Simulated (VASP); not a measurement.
# Tl (P6_3/mmc) in VASP: single point with PBEsol

Aim: the single point of Tl with PBEsol.

Everything below comes from runs of VASP 6.6.1. Logs are shortened: lines on timing, memory, paths and dates and some standing lists are left out, and cuts for length are marked.

**1. The cell of the first run**

It takes space group P6_3/mmc (No. 194, hexagonal). Conventional cell: a = 3.458 Å, b = 3.458 Å, c = 5.519 Å, α = 90.00°, β = 90.00°, γ = 120.00°. Tl (site symmetry -6m2) has 12 Tl at 3.41 to 3.46 Å within 4.5 Å.

**2. Single point, PBEsol**

File POSCAR:

```
Tl
1.0
    3.4579884139      0.0000000000      0.0000000000
   -1.7289942069      2.9947058124      0.0000000000
    0.0000000000      0.0000000000      5.5189494800
Tl
2
Direct
    0.3333333333      0.6666666667      0.7500000000
    0.6666666667      0.3333333333      0.2500000000
```

File INCAR.step1:

```
SYSTEM = Tl
PREC = Accurate
ENCUT = 400
EDIFF = 1E-6
ISMEAR = 0
SIGMA = 0.05
LREAL = .False.
LASPH = .True.
NELM = 120
ALGO = Normal
ISIF = 2
LWAVE = .False.
LCHARG = .True.
GGA = PS
NBANDS = 20
GGA_COMPAT = .False.
NEDOS = 2001
LORBIT = 11
```

File KPOINTS.step1:

```
regular mesh
0
Gamma
  14 14 8
  0 0 0
```

File INCAR.step2:

```
SYSTEM = Tl
PREC = Accurate
ENCUT = 400
EDIFF = 1E-6
ISMEAR = -5
SIGMA = 0.05
LREAL = .False.
LASPH = .True.
NELM = 120
ALGO = Normal
ISIF = 2
LWAVE = .False.
LCHARG = .False.
GGA = PS
LORBIT = 11
NEDOS = 2001
ICHARG = 11
GGA_COMPAT = .False.
```

File KPOINTS.step2:

```
regular mesh
0
Gamma
  21 21 12
  0 0 0
```

Potentials or basis: VASP PAW PBE potentials, release 64 (Tl_d).

Command:

```sh
> cat potpaw_PBE.64/Tl_d/POTCAR > POTCAR
> cp INCAR.step1 INCAR
> cp KPOINTS.step1 KPOINTS
> mpirun -np 1 vasp_std > vasp.out
> cp INCAR.step2 INCAR
> cp KPOINTS.step2 KPOINTS
> mpirun -np 1 vasp_std > vasp.out
```

OUTCAR:

```text
SYSTEM = Tl
   PREC = Accurate
   ENCUT = 400
   EDIFF = 1E-6
   ISMEAR = -5
   LREAL = .False.
   LASPH = .True.
   NELM = 120
   ISIF = 2
   GGA = PS
   LORBIT = 11
   ICHARG = 11

 ion  position               nearest neighbor table
   1  0.333  0.667  0.750-   2 3.41   2 3.41   2 3.41   2 3.41   2 3.41   2 3.41
   2  0.667  0.333  0.250-   1 3.41   1 3.41   1 3.41   1 3.41   1 3.41   1 3.41

  LATTYP: Found a hexagonal cell.
 ALAT       =     3.4579884139
 C/A-ratio  =     1.5959999917

  Lattice vectors:

 A1 = (   3.4579884139,   0.0000000000,   0.0000000000)
 A2 = (  -1.7289942069,   2.9947058124,   0.0000000000)
 A3 = (   0.0000000000,   0.0000000000,   5.5189494800)

Analysis of symmetry for initial positions (statically):
=====================================================================
 Subroutine PRICEL returns:
 Original cell was already a primitive cell.

 Routine SETGRP: Setting up the symmetry group for a
 hexagonal supercell.

 Subroutine GETGRP returns: Found 24 space group operations
 (whereof 12 operations were pure point group operations)
 out of a pool of 24 trial point group operations.

The static configuration has the point symmetry D_3d.
 The point group associated with its full space group is D_6h.

Analysis of symmetry for dynamics (positions and initial velocities):
=====================================================================
 Subroutine PRICEL returns:
 Original cell was already a primitive cell.

 Routine SETGRP: Setting up the symmetry group for a
 hexagonal supercell.

 Subroutine GETGRP returns: Found 24 space group operations
 (whereof 12 operations were pure point group operations)
 out of a pool of 24 trial point group operations.

The dynamic configuration has the point symmetry D_3d.
 The point group associated with its full space group is D_6h.

 Subroutine INISYM returns: Found 24 space group operations
 (whereof 12 operations are pure point group operations),
 and found     1 'primitive' translations

----------------------------------------------------------------------------------------

                                     Primitive cell

  volume of cell :      57.1524

  direct lattice vectors                    reciprocal lattice vectors
     3.457988414  0.000000000  0.000000000     0.289185469  0.166961308  0.000000000
    -1.728994207  2.994705812  0.000000000     0.000000000  0.333922616  0.000000000
     0.000000000  0.000000000  5.518949480     0.000000000  0.000000000  0.181193904

  length of vectors
     3.457988414  3.457988414  5.518949480     0.333922616  0.333922616  0.181193904

  position of ions in fractional coordinates (direct lattice)
     0.333333333  0.666666667  0.750000000
     0.666666667  0.333333333  0.250000000

  ion indices of the primitive-cell ions
   primitive index   ion index
                 1           1
                 2           2

----------------------------------------------------------------------------------------

 KPOINTS: regular mesh

Automatic generation of k-mesh.
 Grid dimensions read from file:
 generate k-points for:   21   21   12

 Generating k-lattice:

  Cartesian coordinates                     Fractional coordinates (reciprocal lattice)
     0.013770737  0.007950538  0.000000000     0.047619048  0.000000000  0.000000000
     0.000000000  0.015901077  0.000000000     0.000000000  0.047619048  0.000000000
     0.000000000  0.000000000  0.015099492     0.000000000  0.000000000  0.083333333

  Length of vectors
     0.015901077  0.015901077  0.015099492

  Shift w.r.t. Gamma in fractional coordinates (k-lattice)
     0.000000000  0.000000000  0.000000000

 TETIRR: Found   5376 inequivalent tetrahedra from    31752

 Subroutine IBZKPT returns following result:
 ===========================================

 Found    336 irreducible k-points:

 Following reciprocal coordinates:
            Coordinates               Weight
  0.000000  0.000000  0.000000      1.000000
  0.047619  0.000000  0.000000      6.000000
  0.095238  0.000000  0.000000      6.000000
  0.142857  0.000000  0.000000      6.000000
  0.190476  0.000000  0.000000      6.000000
  0.238095 -0.000000  0.000000      6.000000
[... 16 lines left out ...]
  0.142857  0.095238  0.000000     12.000000
  0.190476  0.095238  0.000000     12.000000
 [... further k-points ...]
   k-points           NKPTS =    336   k-points in BZ     NKDIM =    336   number of bands    NBANDS=     17
   number of dos      NEDOS =   2001   number of ions     NIONS =      2
   total plane-waves  NPLWV =  20736
   dimension x,y,z NGX =    24 NGY =   24 NGZ =   36
   dimension x,y,z NGXF=    48 NGYF=   48 NGZF=   72
   ions per type =               2
   NGX,Y,Z   is equivalent  to a cutoff of  11.54, 11.54, 10.84 a.u.
   NGXF,Y,Z  is equivalent  to a cutoff of  23.08, 23.08, 21.69 a.u.
 SYSTEM =  Tl
   PREC   = accura    normal or accurate (medium, high low for compatibility)
   ISTART =      0    job   : 0-new  1-cont  2-samecut
   ICHARG =     11    charge: 1-file 2-atom 10-const
   ISPIN  =      1    spin polarized calculation?
   LNONCOLLINEAR =      F non collinear calculations
   LSORBIT =      F    spin-orbit coupling
   LASPH  =      T    aspherical Exc in radial PAW
   ENCUT  =  400.0 eV  29.40 Ry    5.42 a.u.   5.64  5.64  9.00*2*pi/ulx,y,z
   NELM   =    120;   NELMIN=  2; NELMDL=  0     # of ELM steps
   EDIFF  = 0.1E-05   stopping-criterion for ELM
   LREAL  =      F    real-space projection
[... 7 lines left out ...]
   TEBEG  =    0.0;   TEEND  =   0.0 temperature during run
   PSTRESS=    0.0 pullay stress
   NELECT =      26.0000    total number of electrons
   NUPDOWN=      -1.0000    fix difference up-down
   EMIN   =  10.00;   EMAX   =-10.00  energy-range for DOS
   EFERMI =   0.00;   METHOD = LEGACY
   ISMEAR =    -5;   SIGMA  =   0.05  broadening in eV -4-tet -1-fermi 0-gaus
   EFERMI_NEDOS =   21; number of points for ismear=-14 and -15
   IALGO  =     38    algorithm
   IMIX   =      4    mixing-type and parameters
     AMIX     =   0.40;   BMIX     =  1.00
     AMIX_MAG =   1.60;   BMIX_MAG =  1.00
  volume/ion in A,a.u.               =      28.58       192.84
  Fermi-wavevector in a.u.,A,eV,Ry     =   1.259084  2.379323 21.569201  1.585292
  Thomas-Fermi vector in A             =   2.392661
   LORBIT       =     11    0 simple, 1 ext, 2 COOP (PROOUT), +10 PAW based schemes
   GGA     = PS    functional components
   LHFCALC =     F    Hartree Fock is set to
   AEXX    =    0.0000 exact exchange contribution
   IVDW    =     0    specifies the selected vdW correction
   LEPSILON=     F    determine dielectric tensor
   LRPA    =     F    only Hartree local field effects (RPA)
 non-spin polarized calculation
 Fermi weights with tetrahedron method with Bloechl corrections
  energy-cutoff  :      400.00
  volume of cell :       57.15
 maximum number of plane-waves:      1087
 NGX is ok and might be reduce to    24

 number of electron      26.0000000 magnetization

 Free energy of the ion-electron system (eV)
  ---------------------------------------------------
  ext. energy  EPLUGINS =         0.00000000
  ---------------------------------------------------
  free energy    TOTEN  =        -5.26255089 eV

  energy without entropy =       -5.26255089  energy(sigma->0) =       -5.26255089

 E-fermi :   6.4124     XC(G=0): -10.3703

 val. band max:        6.5931400856   @ k =   0.2381   0.2381   0.0000
 cond. band min:       6.2353196448   @ k =   0.3333   0.0000   0.0000
 fundamental gap:     -0.3578204408
 Fermi energy:         6.4123784378

 k-point     1 :       0.0000    0.0000    0.0000
  band No.  band energies     occupation
      1      -5.3587      2.00000
      2      -5.1220      2.00000
      3      -5.1002      2.00000
      4      -5.1002      2.00000
      5      -5.0457      2.00000
      6      -5.0457      2.00000
[... 9 lines left out ...]
     16      16.4320      0.00000
     17      16.5708      0.00000

 k-point     2 :       0.0476    0.0000    0.0000
  band No.  band energies     occupation
      1      -5.3503      2.00000
      2      -5.1362      2.00000
      3      -5.0902      2.00000
      4      -5.0842      2.00000
      5      -5.0464      2.00000
      6      -5.0365      2.00000
[... 9 lines left out ...]
     16      15.8144      0.00000
     17      16.5908      0.00000

 k-point     3 :       0.0952    0.0000    0.0000
  band No.  band energies     occupation
      1      -5.3291      2.00000
      2      -5.1561      2.00000
      3      -5.0614      2.00000
      4      -5.0602      2.00000
      5      -5.0452      2.00000
      6      -5.0099      2.00000
[... 9 lines left out ...]
     16      15.1324      0.00000
     17      16.8327      0.00000

 k-point     4 :       0.1429    0.0000    0.0000
  band No.  band energies     occupation
      1      -5.3103      2.00000
      2      -5.1667      2.00000
      3      -5.0622      2.00000
      4      -5.0383      2.00000
      5      -5.0248      2.00000
      6      -5.0158      2.00000
[... 9 lines left out ...]
     16      14.3255      0.00000
     17      16.5763      0.00000
[... 343 lines left out ...]
      1      -5.2895      2.00000
      2      -5.1921      2.00000
      3      -5.0494      2.00000
      4      -5.0433      2.00000
      5      -5.0419      2.00000
      6      -5.0129      2.00000
[... 9 lines left out ...]
     16      14.9668      0.00000
     17      15.9207      0.00000

 k-point    23 :       0.1429    0.0952    0.0000
  band No.  band energies     occupation
      1      -5.2808      2.00000
      2      -5.2003      2.00000
      3      -5.0891      2.00000
      4      -5.0636      2.00000
      5      -5.0403      2.00000
      6      -4.9770      2.00000
[... 9 lines left out ...]
     16      14.0472      0.00000
     17      15.4616      0.00000

 k-point    24 :       0.1905    0.0952    0.0000
  band No.  band energies     occupation
      1      -5.3031      2.00000
      2      -5.1843      2.00000
      3      -5.1383      2.00000
      4      -5.0848      2.00000
      5      -5.0358      2.00000
      6      -4.9303      2.00000
[... 9 lines left out ...]
     16      12.8797      0.00000
     17      14.5654      0.00000

 [... further k-points ...]
[... 5 lines left out ...]
  --------------------------------------------------------------------------------------
  -------------------------------------------------------------------------------------
  Total        0.1066867      0.1066867     -0.1983848      0.0000000      0.0000000      0.0000000
  in kB        2.9907959      2.9907959     -5.5614088      0.0000000      0.0000000      0.0000000
  external PRESSURE =       0.1400610 kB  Pullay stress =       0.0000000 kB

 VOLUME and BASIS-vectors are now :
 -----------------------------------------------------------------------------
  energy-cutoff  :      400.00
  volume of cell :       57.15
      direct lattice vectors                 reciprocal lattice vectors
     3.457988414  0.000000000  0.000000000     0.289185469  0.166961308  0.000000000
    -1.728994207  2.994705812  0.000000000     0.000000000  0.333922616  0.000000000
     0.000000000  0.000000000  5.518949480     0.000000000  0.000000000  0.181193904

 POSITION                                       TOTAL-FORCE (eV/Angst)
 -----------------------------------------------------------------------------------
     -0.00000      1.99647      4.13921         0.000000     -0.000000      0.000000
      1.72899      0.99824      1.37974        -0.000000      0.000000      0.000000
 -----------------------------------------------------------------------------------
    total drift:                               -0.000000      0.000000      0.000000

  FREE ENERGIE OF THE ION-ELECTRON SYSTEM (eV)
  ---------------------------------------------------
  free  energy   TOTEN  =        -5.2625508900 eV

  energy  without entropy=       -5.2625508900  energy(sigma->0) =       -5.26255089

 total charge

# of ion       s       p       d       tot
------------------------------------------
    1        1.176   0.391   9.636  11.203
    2        1.176   0.391   9.636  11.203
--------------------------------------------------
tot          2.352   0.781  19.272  22.406
```

Run time: 2.2 min. Hardware: 1 thread of Intel Xeon 8481C, shared host; peak memory 0.3 GiB.

Results:

```yaml
Valence_electrons_inside_the_program's_atomic_spheres: Tl 11.20
```

Caveat: the PAW data sets were made with another functional, which shifts forces and pressure a little; spin-orbit coupling is left out, which moves the levels of the heavy elements.
